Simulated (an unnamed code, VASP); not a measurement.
**One calculation of TaP3, two programs**

```
Ta P
1.0
     4.86318    0.00000    0.00000
    -2.43159    4.21164    0.00000
     0.00000    0.00000    6.54997
Ta P
2 6
Direct
  0.00000 0.00000 0.00000
  0.00000 0.00000 0.50000
  0.40499 0.40499 0.25000
  0.00000 0.40499 0.75000
  0.59501 0.00000 0.25000
  0.59501 0.59501 0.75000
  0.00000 0.59501 0.25000
  0.40499 0.00000 0.75000
```

Alike in both runs: functional PBE; k mesh 6 × 6 × 4; occupations gaussian, width 0.1 eV; no spin polarisation.

The unnamed code relaxed the structure, and its values are those at the end. VASP's run is a single point on that final structure, the one shown.

|  | VASP | unnamed code |
| --- | --- | --- |
| version | VASP 6.6.1 | unnamed code |
| potentials or method | VASP PAW PBE potentials, release 64 (Ta_pv, P) | scalar-relativistic, plane waves, PAW |
| plane-wave cutoff (eV) | 520 | 420 |
| valence electrons in the cell | 52 | 56 |

```tsv
	VASP	unnamed code	unnamed code less VASP
gap on the k mesh at the Fermi level (eV)	none	none	-
pressure (GPa)	0.0	0.0	+0.04
rms of the force components (eV/Å)	0.005	0.000	-0.0049
```

A gap of «none» marks a metal or a gap that the smearing closes. VASP's potentials hold 52 valence electrons a cell and the unnamed code's 56, so a difference there can come from the potentials and not from the codes.

Neither program's run includes spin-orbit coupling.

Cost of the runs:

|  | unnamed code | VASP |
| --- | --- | --- |
| wall time | 121 s | not given |
| run on | 1 thread | 1 core |
| processor | Arm Neoverse V1 | Intel Xeon 8259CL |
| launch command | `dft run input.yaml --threads 1 --pin off --max-ram 2560MiB --backend cpu --events-out ev --progress --plain --runs-dir out` | `mpirun -np 1 vasp_std > vasp.out` |

Each time is that of a single run on a host shared with other jobs, which can slow it. The unnamed code's time covers its whole relaxation, of 13 steps. The unnamed code was a development build. These times show the scale of the cost.
